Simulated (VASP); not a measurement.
# SiSnGe2 (P-4m2) in VASP: relaxation of cell and atoms with PBE

Aim: the relaxation of cell and atoms of SiSnGe2 with PBE.

Everything below comes from runs of VASP 6.6.1. Logs are shortened: lines on timing, memory, paths and dates and some standing lists are left out, and cuts for length are marked.

### 1 The cell of the first run

The structure is tetragonal, space group P-4m2 (No. 115). Conventional cell: a = 4.160 Å, b = 4.160 Å, c = 5.937 Å, α = 90.00°, β = 90.00°, γ = 90.00°. Si (site symmetry -4m2) has 4 Ge at 2.47 Å within 3.3 Å. Sn (site symmetry -4m2) has 4 Ge at 2.64 Å within 3.5 Å. Within 3.3 Å of Ge (site symmetry 2mm) lie 2 Si at 2.47 Å and 2 Sn at 2.64 Å.

### 2 Relaxation of cell and atoms, PBE

The input, INCAR:

```
  PREC = Accurate
  ENCUT = 600
  EDIFF = 1E-7
  ISMEAR = -1
  SIGMA = 0.15
  LREAL = F
  LASPH = T
  NELM = 80
  ALGO = Normal
  ISIF = 3
  LWAVE = F
  LCHARG = F
  GGA = PE
  IBRION = 2
  NSW = 80
  EDIFFG = -0.001
```

The input, KPOINTS:

```
regular mesh
0
Gamma
  10 10 8
```

The input, POSCAR:

```
SiSnGe2
1.0
    4.1596023605      0.0000000000      0.0000000000
    0.0000000000      4.1596023605      0.0000000000
    0.0000000000      0.0000000000      5.9373636800
Si Sn Ge
1 1 2
Direct
    0.0000000000      0.0000000000      0.0000000000
    0.5000000000      0.5000000000      0.5000000000
    0.5000000000      0.0000000000      0.7746103056
    0.0000000000      0.5000000000      0.2253896944
```

Potentials or basis: VASP PAW PBE potentials, release 64 (Si, Sn_d, Ge_d).

The run is started by

```console
$ cat potpaw_PBE.64/Si/POTCAR potpaw_PBE.64/Sn_d/POTCAR potpaw_PBE.64/Ge_d/POTCAR > POTCAR
$ mpirun -np 1 vasp_std > vasp.out
```

OUTCAR:

```text
PREC = Accurate
   ENCUT = 600
   EDIFF = 1E-7
   ISMEAR = -1
   LREAL = F
   LASPH = T
   NELM = 80
   ISIF = 3
   GGA = PE
   IBRION = 2
   NSW = 80
   EDIFFG = -0.001

 ion  position               nearest neighbor table
   1  0.000  0.000  0.000-   3 2.47   4 2.47   4 2.47   3 2.47
   2  0.500  0.500  0.500-   3 2.64   4 2.64   3 2.64   4 2.64
   3  0.500  0.000  0.775-   1 2.47   1 2.47   2 2.64   2 2.64
   4  0.000  0.500  0.225-   1 2.47   1 2.47   2 2.64   2 2.64

  LATTYP: Found a simple tetragonal cell.
 ALAT       =     4.1596023605
 C/A-ratio  =     1.4273873235

  Lattice vectors:

 A1 = (   4.1596023605,   0.0000000000,   0.0000000000)
 A2 = (   0.0000000000,   4.1596023605,   0.0000000000)
 A3 = (   0.0000000000,   0.0000000000,   5.9373636800)

Analysis of symmetry for initial positions (statically):
=====================================================================
 Subroutine PRICEL returns:
 Original cell was already a primitive cell.

 Routine SETGRP: Setting up the symmetry group for a
 simple tetragonal supercell.

 Subroutine GETGRP returns: Found  8 space group operations
 (whereof  8 operations were pure point group operations)
 out of a pool of 16 trial point group operations.

The static configuration has the point symmetry D_2d.

Analysis of symmetry for dynamics (positions and initial velocities):
=====================================================================
 Subroutine PRICEL returns:
 Original cell was already a primitive cell.

 Routine SETGRP: Setting up the symmetry group for a
 simple tetragonal supercell.

 Subroutine GETGRP returns: Found  8 space group operations
 (whereof  8 operations were pure point group operations)
 out of a pool of 16 trial point group operations.

The dynamic configuration has the point symmetry D_2d.

 Subroutine INISYM returns: Found  8 space group operations
 (whereof  8 operations are pure point group operations),
 and found     1 'primitive' translations

----------------------------------------------------------------------------------------

                                     Primitive cell

  volume of cell :     102.7300

[... 89 lines left out ...]
   LASPH  =      T    aspherical Exc in radial PAW
   ENCUT  =  600.0 eV  44.10 Ry    6.64 a.u.   8.31  8.31 11.86*2*pi/ulx,y,z
   NELM   =     80;   NELMIN=  2; NELMDL= -5     # of ELM steps
   EDIFF  = 0.1E-06   stopping-criterion for ELM
   LREAL  =      F    real-space projection
   EDIFFG = -.1E-02   stopping-criterion for IOM
   NSW    =     80    number of steps for IOM
   IBRION =      2    ionic relax: 0-MD 1-quasi-New 2-CG
   NFREE  =      1    steps in history (QN), initial steepest desc. (CG)
   ISIF   =      3    stress and relaxation
   ISYM   =      2    0-nonsym 1-usesym 2-fastsym
   POTIM  = 0.5000    time-step for ionic-motion
   TEBEG  =    0.0;   TEEND  =   0.0 temperature during run
   PSTRESS=    0.0 pullay stress
   NELECT =      46.0000    total number of electrons
   NUPDOWN=      -1.0000    fix difference up-down
   EMIN   =  10.00;   EMAX   =-10.00  energy-range for DOS
   EFERMI =   0.00;   METHOD = LEGACY
   ISMEAR =    -1;   SIGMA  =   0.15  broadening in eV -4-tet -1-fermi 0-gaus
   EFERMI_NEDOS =   21; number of points for ismear=-14 and -15
   IALGO  =     38    algorithm
   IMIX   =      4    mixing-type and parameters
     AMIX     =   0.40;   BMIX     =  1.00
     AMIX_MAG =   1.60;   BMIX_MAG =  1.00
  volume/ion in A,a.u.               =      25.68       173.31
  Fermi-wavevector in a.u.,A,eV,Ry     =   1.252454  2.366794 21.342647  1.568640
  Thomas-Fermi vector in A             =   2.386353
   LORBIT       =      0    0 simple, 1 ext, 2 COOP (PROOUT), +10 PAW based schemes
   GGA     = PE    functional components
   LHFCALC =     F    Hartree Fock is set to
   AEXX    =    0.0000 exact exchange contribution
   IVDW    =     0    specifies the selected vdW correction
   LEPSILON=     F    determine dielectric tensor
   LRPA    =     F    only Hartree local field effects (RPA)
 conjugate gradient relaxation of ions
 non-spin polarized calculation
  energy-cutoff  :      600.00
  volume of cell :      102.73
 maximum number of plane-waves:      3456
 NGX is ok and might be reduce to    36
   NGX = 17   NGY = 17   NGZ = 23

--------------------------------------- Ionic step        1  -------------------------------------------

 number of electron      46.0000009 magnetization

 Free energy of the ion-electron system (eV)
  ---------------------------------------------------
  ext. energy  EPLUGINS =         0.00000000
  ---------------------------------------------------
  free energy    TOTEN  =       -18.01363756 eV

  energy without entropy =      -17.99052761  energy(sigma->0) =      -18.00208258

------------------------ aborting loop because EDIFF is reached ----------------------------------------

  FORCE on cell =-STRESS in cart. coord.  units (eV):
  Direction    XX          YY          ZZ          XY          YZ          ZX
  --------------------------------------------------------------------------------------
  -------------------------------------------------------------------------------------
  Total        0.0046695      0.0046695      0.0274046      0.0000000      0.0000000      0.0000000
  in kB        0.0728251      0.0728251      0.4274024      0.0000000      0.0000000      0.0000000
  external PRESSURE =       0.1910175 kB  Pullay stress =       0.0000000 kB
[... 139 lines left out ...]
--------------------------------------- Ionic step        5  -------------------------------------------

 number of electron      46.0000009 magnetization

 Free energy of the ion-electron system (eV)
  ---------------------------------------------------
  ext. energy  EPLUGINS =         0.00000000
  ---------------------------------------------------
  free energy    TOTEN  =       -18.01366868 eV

  energy without entropy =      -17.99039182  energy(sigma->0) =      -18.00203025

 E-fermi :   5.1970     XC(G=0):  -9.3524

 val. band max:        5.1540054745   @ k =   0.1000   0.0000   0.0000
 cond. band min:       5.2007177186   @ k =   0.0000   0.0000   0.0000
 fundamental gap:      0.0467122442
 Fermi energy:         5.1969757668

 k-point     1 :       0.0000    0.0000    0.0000
  band No.  band energies     occupation
      1     -19.4199      2.00000
      2     -19.4199      2.00000
      3     -19.4136      2.00000
      4     -19.4080      2.00000
      5     -19.3997      2.00000
      6     -19.3997      2.00000
[... 709 lines left out ...]
     26       7.7907      0.00000
     27       8.0410      0.00000

 [... further k-points ...]
[... 5 lines left out ...]
  --------------------------------------------------------------------------------------
  -------------------------------------------------------------------------------------
  Total       -0.0018254     -0.0018254      0.0014424      0.0000000      0.0000000      0.0000000
  in kB       -0.0284624     -0.0284624      0.0224907      0.0000000      0.0000000      0.0000000
  external PRESSURE =      -0.0114780 kB  Pullay stress =       0.0000000 kB
[... 19 lines left out ...]
  FREE ENERGIE OF THE ION-ELECTRON SYSTEM (eV)
  ---------------------------------------------------
  free  energy   TOTEN  =       -18.0136686792 eV

  energy  without entropy=      -17.9903918211  energy(sigma->0) =      -18.00203025

 reached required accuracy - stopping structural energy minimisation
```

Run time: 10 min. Hardware: 1 thread of Intel Xeon Platinum 8259CL at 2.50GHz (Skylake/Cascade Lake), shared host; peak memory 0.51 GiB.

Results:

```
Free energy                           : -18.0137 eV
Relaxed volume                        : 25.69 Å³/atom
Relaxed cell                          : a = 4.159 Å, b = 4.159 Å, c = 5.940 Å, α = 90.00°, β = 90.00°, γ = 90.00°
Space group after relaxing (to 0.1 Å) : P-4m2 (No. 115)
Energy gained by relaxing             : 0.0 meV/atom
Ionic steps                           : 5
Pressure after relaxing               : 0.0 GPa
Band gap on the k mesh                : zero (bands 23 and 24 overlap by 0.06 eV)
```

Final structure:
```xyz
4
Lattice="4.1592 0.0000 0.0000 0.0000 4.1592 0.0000 0.0000 0.0000 5.9398" Properties=species:S:1:pos:R:3 pbc="T T T"
Si    0.0000    0.0000    0.0000
Sn    2.0796    2.0796    2.9699
Ge    2.0796    0.0000    4.6025
Ge    0.0000    2.0796    1.3373
```

Caveat: semilocal functionals underestimate gaps, and a narrow one can read as zero; spin-orbit coupling is left out, which moves the levels of the heavy elements.

The gap in the log of VASP goes by the Fermi energy; the results here count the filled bands.